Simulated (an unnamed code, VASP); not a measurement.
**Two plane-wave programs on Y**

```xyz
1
Lattice="0.0000 2.7363 2.7363 2.7363 0.0000 2.7363 2.7363 2.7363 0.0000" Properties=species:S:1:pos:R:3 pbc="T T T"
Y     0.0000    0.0000    0.0000
```

Alike in both runs: task relaxation of cell and atoms; functional PBEsol; k mesh 14 × 14 × 14; occupations gaussian, width 0.1 eV; no spin polarisation.

```csv
,VASP,unnamed code
version,VASP 6.6.1,unnamed code
potentials or method,"VASP PAW PBE potentials, release 64 (Y_sv), cutoff 600 eV","scalar-relativistic, plane waves, PAW"
valence electrons in the cell,11,11
```

```tsv
	VASP	unnamed code	unnamed code less VASP
gap on the k mesh at the Fermi level, each at its own relaxed structure (eV)	none	none	-
relaxed volume (Å³/atom)	30.71	30.83	+0.115
relaxed cell length with the largest relative difference (Å)	3.515	3.520	+0.0044
```

VASP's potentials were made for PBE, not for PBEsol. A gap of «none» marks a metal or a gap that the smearing closes.

Noted on VASP's run: the volume moved by over 15 %.

Cost of the runs:

|  | VASP | unnamed code |
| --- | --- | --- |
| wall time | not given | 6.7 s |
| run on | 1 core | 1 thread |
| processor | AMD EPYC 7R13 | Intel Xeon 6975P-C (Granite Rapids) |
| launch command | `mpirun -np 1 vasp_std > vasp.out` | `dft run input.yaml --threads 1 --pin off --max-ram 2560MiB --backend cpu --events-out ev --progress --plain --runs-dir out` |

Each time is that of a single run on a shared host, so it is rough. The unnamed code's time covers its whole relaxation, of 6 steps. The unnamed code was a development build. These times show the scale of the cost.
